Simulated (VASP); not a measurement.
# TaSb4Au (F-43m) in VASP: relaxation of cell and atoms with PBE

Aim: the relaxation of cell and atoms of TaSb4Au with PBE.

All numbers are computed with VASP 6.6.1; they aren't measurements. Logs are shortened: lines on timing, memory, paths and dates and some standing lists are left out, and cuts for length are marked.

### Step 1. The cell of the first run

Symmetry: F-43m, No. 216, cubic system. The conventional cell has a = 8.484 Å, b = 8.484 Å, c = 8.484 Å, α = 90.00°, β = 90.00°, γ = 90.00°. Ta (site symmetry -43m) has 12 Sb at 3.52 Å and 4 Au at 3.67 Å within 4.6 Å. Within 3.9 Å of Sb (site symmetry 3m) lie 6 Sb at 2.99 to 3.01 Å and 3 Ta at 3.52 Å and 3 Au at 3.52 Å. Au (site symmetry -43m) has 12 Sb at 3.52 Å and 4 Ta at 3.67 Å within 4.6 Å.

The cell was generated, and may not be a known phase.

### Step 2. Relaxation of cell and atoms, PBE

Input file INCAR:

```
SYSTEM = TaSb4Au
PREC     = Accurate       ! precision mode
ENCUT    = 600            ! plane-wave cutoff, eV
EDIFF    = 1E-6           ! SCF threshold, eV
ISMEAR   = 0              ! smearing method
SIGMA    = 0.1            ! smearing width, eV
LREAL    = .False.        ! projectors in reciprocal space
LASPH    = .True.         ! aspherical terms in the spheres
NELM     = 100            ! most SCF steps
ALGO     = Normal         ! electronic algorithm
ISIF     = 3              ! what is computed and relaxed
LWAVE    = .False.        ! write WAVECAR
LCHARG   = .False.        ! write CHGCAR
GGA      = PE             ! functional
IBRION   = 2              ! ionic algorithm
NSW      = 100            ! ionic steps
EDIFFG   = -0.01          ! ionic threshold
```

Input file KPOINTS:

```
Automatic mesh
0
Gamma
  8 8 8
  0 0 0
```

Input file POSCAR:

```
TaSb4Au
1.0
    0.0000000000      4.2419857801      4.2419857801
    4.2419857801      0.0000000000      4.2419857801
    4.2419857801      4.2419857801      0.0000000000
Ta Sb Au
1 4 1
Direct
    0.2500000000      0.2500000000      0.2500000000
    0.6247036371      0.6247036371      0.6247036371
    0.6247036371      0.6247036371      0.1258890886
    0.6247036371      0.1258890886      0.6247036371
    0.1258890886      0.6247036371      0.6247036371
    0.0000000000      0.0000000000      0.0000000000
```

Potentials or basis: VASP PAW PBE potentials, release 64 (Ta_pv, Sb, Au).

Started as:

```console
> cat potpaw_PBE.64/Ta_pv/POTCAR potpaw_PBE.64/Sb/POTCAR potpaw_PBE.64/Au/POTCAR > POTCAR
> mpirun -np 1 vasp_std > vasp.out
```

OUTCAR:

```text
SYSTEM = TaSb4Au
   PREC = Accurate
   ENCUT = 600
   EDIFF = 1E-6
   ISMEAR = 0
   LREAL = .False.
   LASPH = .True.
   NELM = 100
   ISIF = 3
   GGA = PE
   IBRION = 2
   NSW = 100
   EDIFFG = -0.01

 ion  position               nearest neighbor table
   1  0.250  0.250  0.250-   3 3.52   4 3.52   5 3.52   2 3.52   2 3.52   2 3.52   4 3.52   3 3.52
                             5 3.52   5 3.52   3 3.52   4 3.52
   2  0.625  0.625  0.625-   3 2.99   4 2.99   5 2.99   5 3.01   4 3.01   3 3.01   1 3.52   1 3.52
                             1 3.52   6 3.52   6 3.52   6 3.52
   3  0.625  0.625  0.126-   2 2.99   4 2.99   5 2.99   4 3.01   5 3.01   2 3.01   1 3.52   1 3.52
                             1 3.52   6 3.52   6 3.52   6 3.52
   4  0.625  0.126  0.625-   2 2.99   3 2.99   5 2.99   5 3.01   3 3.01   2 3.01   1 3.52   1 3.52
                             1 3.52   6 3.52   6 3.52   6 3.52
   5  0.126  0.625  0.625-   2 2.99   3 2.99   4 2.99   4 3.01   3 3.01   2 3.01   1 3.52   1 3.52
                             1 3.52   6 3.52   6 3.52   6 3.52
   6  0.000  0.000  0.000-   4 3.52   5 3.52   3 3.52   5 3.52   3 3.52   4 3.52   2 3.52   2 3.52
                             2 3.52   4 3.52   5 3.52   3 3.52

  LATTYP: Found a face centered cubic cell.
 ALAT       =     8.4839715602

  Lattice vectors:

 A1 = (   0.0000000000,   4.2419857801,   4.2419857801)
 A2 = (   4.2419857801,   0.0000000000,   4.2419857801)
 A3 = (   4.2419857801,   4.2419857801,   0.0000000000)

Analysis of symmetry for initial positions (statically):
=====================================================================
 Subroutine PRICEL returns:
 Original cell was already a primitive cell.

 Routine SETGRP: Setting up the symmetry group for a
 face centered cubic supercell.

 Subroutine GETGRP returns: Found 24 space group operations
 (whereof 24 operations were pure point group operations)
 out of a pool of 48 trial point group operations.

The static configuration has the point symmetry T_d .

Analysis of symmetry for dynamics (positions and initial velocities):
=====================================================================
 Subroutine PRICEL returns:
 Original cell was already a primitive cell.

 Routine SETGRP: Setting up the symmetry group for a
 face centered cubic supercell.

 Subroutine GETGRP returns: Found 24 space group operations
 (whereof 24 operations were pure point group operations)
 out of a pool of 48 trial point group operations.

The dynamic configuration has the point symmetry T_d .

 Subroutine INISYM returns: Found 24 space group operations
 (whereof 24 operations are pure point group operations),
 and found     1 'primitive' translations

[... 109 lines left out ...]
   ISYM   =      2    0-nonsym 1-usesym 2-fastsym
   POTIM  = 0.5000    time-step for ionic-motion
   TEBEG  =    0.0;   TEEND  =   0.0 temperature during run
   PSTRESS=    0.0 pullay stress
   NELECT =      42.0000    total number of electrons
   NUPDOWN=      -1.0000    fix difference up-down
   EMIN   =  10.00;   EMAX   =-10.00  energy-range for DOS
   EFERMI =   0.00;   METHOD = LEGACY
   ISMEAR =     0;   SIGMA  =   0.10  broadening in eV -4-tet -1-fermi 0-gaus
   EFERMI_NEDOS =   21; number of points for ismear=-14 and -15
   IALGO  =     38    algorithm
   IMIX   =      4    mixing-type and parameters
     AMIX     =   0.40;   BMIX     =  1.00
     AMIX_MAG =   1.60;   BMIX_MAG =  1.00
  volume/ion in A,a.u.               =      25.44       171.70
  Fermi-wavevector in a.u.,A,eV,Ry     =   1.064744  2.012075 15.424663  1.133681
  Thomas-Fermi vector in A             =   2.200273
   LORBIT       =      0    0 simple, 1 ext, 2 COOP (PROOUT), +10 PAW based schemes
   GGA     = PE    functional components
   LHFCALC =     F    Hartree Fock is set to
   AEXX    =    0.0000 exact exchange contribution
   IVDW    =     0    specifies the selected vdW correction
   LEPSILON=     F    determine dielectric tensor
   LRPA    =     F    only Hartree local field effects (RPA)
 conjugate gradient relaxation of ions
 non-spin polarized calculation
 Gauss-broadening in eV      SIGMA  =   0.10
  energy-cutoff  :      600.00
  volume of cell :      152.66
 maximum number of plane-waves:      5120
   NGX = 23   NGY = 23   NGZ = 23

--------------------------------------- Ionic step        1  -------------------------------------------

 number of electron      42.0000000 magnetization

 Free energy of the ion-electron system (eV)
  ---------------------------------------------------
  ext. energy  EPLUGINS =         0.00000000
  ---------------------------------------------------
  free energy    TOTEN  =       -26.09112913 eV

  energy without entropy =      -26.06760927  energy(sigma->0) =      -26.07936920

------------------------ aborting loop because EDIFF is reached ----------------------------------------

  FORCE on cell =-STRESS in cart. coord.  units (eV):
  Direction    XX          YY          ZZ          XY          YZ          ZX
  --------------------------------------------------------------------------------------
  -------------------------------------------------------------------------------------
  Total        0.1223206      0.1223206      0.1223206      0.0000000      0.0000000      0.0000000
  in kB        1.2837263      1.2837263      1.2837263      0.0000000      0.0000000      0.0000000
  external PRESSURE =       1.2837263 kB  Pullay stress =       0.0000000 kB
[... 67 lines left out ...]
--------------------------------------- Ionic step        3  -------------------------------------------

 number of electron      42.0000000 magnetization

 Free energy of the ion-electron system (eV)
  ---------------------------------------------------
  ext. energy  EPLUGINS =         0.00000000
  ---------------------------------------------------
  free energy    TOTEN  =       -26.09123901 eV

  energy without entropy =      -26.06760215  energy(sigma->0) =      -26.07942058

 E-fermi :   7.6817     XC(G=0): -10.5113

 val. band max:        7.6720412572   @ k =   0.3750   0.2500   0.1250
 cond. band min:       7.6969838517   @ k =   0.2500   0.1250   0.0000
 fundamental gap:      0.0249425944
 Fermi energy:         7.6816756906

 k-point     1 :       0.0000    0.0000    0.0000
  band No.  band energies     occupation
      1     -28.0169      2.00000
      2     -28.0169      2.00000
      3     -28.0169      2.00000
      4      -5.5765      2.00000
      5      -0.3394      2.00000
      6      -0.3394      2.00000
[... 661 lines left out ...]
     24       8.6371      0.00000
     25       8.7113      0.00000

 [... further k-points ...]
[... 5 lines left out ...]
  --------------------------------------------------------------------------------------
  -------------------------------------------------------------------------------------
  Total       -0.0003673     -0.0003673     -0.0003673      0.0000000      0.0000000      0.0000000
  in kB       -0.0038486     -0.0038486     -0.0038486      0.0000000      0.0000000      0.0000000
  external PRESSURE =      -0.0038486 kB  Pullay stress =       0.0000000 kB
[... 21 lines left out ...]
  FREE ENERGIE OF THE ION-ELECTRON SYSTEM (eV)
  ---------------------------------------------------
  free  energy   TOTEN  =       -26.0912390088 eV

  energy  without entropy=      -26.0676021527  energy(sigma->0) =      -26.07942058

 reached required accuracy - stopping structural energy minimisation
```

OSZICAR:

```text
N       E                     dE             d eps       ncg     rms          rms(c)
DAV:   1     0.295609000075E+03    0.29561E+03   -0.19437E+04  1522   0.162E+03
[... 23 lines left out ...]
       N       E                     dE             d eps       ncg     rms          rms(c)
DAV:   1    -0.260917492020E+02   -0.56914E-03   -0.12000E-02  1540   0.830E-01    0.153E-01
DAV:   2    -0.260913336438E+02    0.41556E-03   -0.31051E-03  1810   0.377E-01    0.583E-02
DAV:   3    -0.260912869951E+02    0.46649E-04   -0.13109E-03  1928   0.987E-02    0.544E-02
DAV:   4    -0.260912411937E+02    0.45801E-04   -0.31783E-04  1866   0.613E-02    0.250E-02
DAV:   5    -0.260912385922E+02    0.26015E-05   -0.43023E-05  1777   0.319E-02    0.729E-03
DAV:   6    -0.260912390088E+02   -0.41656E-06   -0.45885E-06  1449   0.158E-02
   3 F= -.26091239E+02 E0= -.26079421E+02  d E =-.109880E-03
```

CONTCAR:

```text
TaSb4Au
   1.00000000000000
     0.0000000000000000    4.2442340828521390    4.2442340828521390
     4.2442340828521390    0.0000000000000000    4.2442340828521390
     4.2442340828521390    4.2442340828521390    0.0000000000000000
  Ta              Sb              Au
     1     4     1
Direct
     0.2500000000000000    0.2500000000000000    0.2500000000000000
     0.6247411723950544    0.6247411723950544    0.6247411723950544
     0.6247411723950544    0.6247411723950544    0.1257764827148279
     0.6247411723950544    0.1257764827148279    0.6247411723950544
     0.1257764827148279    0.6247411723950544    0.6247411723950544
     0.0000000000000000    0.0000000000000000    0.0000000000000000

  0.00000000E+00  0.00000000E+00  0.00000000E+00
  0.00000000E+00  0.00000000E+00  0.00000000E+00
  0.00000000E+00  0.00000000E+00  0.00000000E+00
  0.00000000E+00  0.00000000E+00  0.00000000E+00
  0.00000000E+00  0.00000000E+00  0.00000000E+00
  0.00000000E+00  0.00000000E+00  0.00000000E+00
```

Run time: 3.1 min. Hardware: 1 thread of Intel Xeon 6975P-C (Granite Rapids), shared host; peak memory 0.42 GiB.

What came out:

```
Free energy                           : -26.0912 eV
Relaxed volume                        : 25.48 Å³/atom
Relaxed cell                          : a = 6.002 Å, b = 6.002 Å, c = 6.002 Å, α = 60.00°, β = 60.00°, γ = 60.00°
Space group after relaxing (to 0.1 Å) : F-43m (No. 216)
Energy gained by relaxing             : 0.0 meV/atom
Ionic steps                           : 3
Pressure after relaxing               : 0.0 GPa
Largest force after relaxing          : 0.008 eV/Å
Band gap on the k mesh                : zero (bands 21 and 22 overlap by 1.32 eV)
```

Forces on the atoms (eV/Å):
```
Ta   0.000  0.000  0.000
Sb   0.005  0.005  0.005
Sb  -0.005 -0.005  0.005
Sb  -0.005  0.005 -0.005
Sb   0.005 -0.005 -0.005
Au   0.000  0.000  0.000
```

Step by step:
```tsv
step	energy change (eV)	largest force (eV/Å)	pressure (GPa)	volume (Å³)
1	0.0000	0.0212	0.13	152.66
2	-0.0001	0.0026	-0.09	153.12
3	-0.0001	0.0084	0.00	152.91
```

Final structure:
```
CELL_PARAMETERS angstrom
0.00000 4.24423 4.24423
4.24423 0.00000 4.24423
4.24423 4.24423 0.00000
ATOMIC_POSITIONS crystal
Ta 0.25000 0.25000 0.25000
Sb 0.62474 0.62474 0.62474
Sb 0.62474 0.62474 0.12578
Sb 0.62474 0.12578 0.62474
Sb 0.12578 0.62474 0.62474
Au 0.00000 0.00000 0.00000
```

Levels at points of the mesh, in eV from the Fermi level:
```
           k point  band 18  band 19  band 20  band 21  band 22  band 23  band 24  band 25
(0.00, 0.00, 0.00)    -2.06    -2.06     0.61     0.61     0.61     0.90     1.70     1.80
(0.50, 0.00, 0.00)    -1.61    -1.50    -0.90    -0.70    -0.70     0.56     0.65     0.65
(0.50, 0.50, 0.00)    -1.49    -1.49    -1.02    -1.02     0.17     0.50     0.59     0.89
```

Caveat: spin-orbit coupling is left out, which moves the levels of the heavy elements.

The gap in the log of VASP goes by the Fermi energy; the results here count the filled bands.